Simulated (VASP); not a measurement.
A run of VASP 6.6.1:

File INCAR:

```
SYSTEM = BiW
  PREC = Accurate
  ENCUT = 520
  EDIFF = 1E-7
  ISMEAR = -1
  SIGMA = 0.1
  LREAL = .False.
  LASPH = .True.
  NELM = 60
  ALGO = Normal
  ISIF = 2
  LWAVE = .False.
  LCHARG = .False.
  GGA = PE
  NBANDS = 22
```

Contents of KPOINTS:

```
Automatic mesh
0
Gamma
  12 12 11
  0 0 0
```

File POSCAR:

```
BiW
1.0
    3.1215716304      0.0000000000      0.0000000000
   -1.5607858152      2.7033603316      0.0000000000
    0.0000000000      0.0000000000      4.1611042722
W Bi
1 1
Direct
    0.0000000000      0.0000000000      0.0000000000
    0.3333333333      0.6666666667      0.5000000000
```

Potentials or basis: VASP PAW PBE potentials, release 64 (W_sv, Bi_d).

Command:

```bash
$ cat potpaw_PBE.64/W_sv/POTCAR potpaw_PBE.64/Bi_d/POTCAR > POTCAR
$ mpirun -np 1 vasp_std > vasp.out
```

Hardware: 1 thread of Intel(R) Xeon(R) Platinum 8259CL CPU @ 2.50GHz (Skylake/Cascade Lake), on a shared host.

Q: How long does it take, and how much memory?

A: It took 40 s on 1 thread of Intel(R) Xeon(R) Platinum 8259CL CPU @ 2.50GHz (Skylake/Cascade Lake), with other jobs on the host, peak memory 0.21 GiB. Counts: scf iterations 13, k points 114.
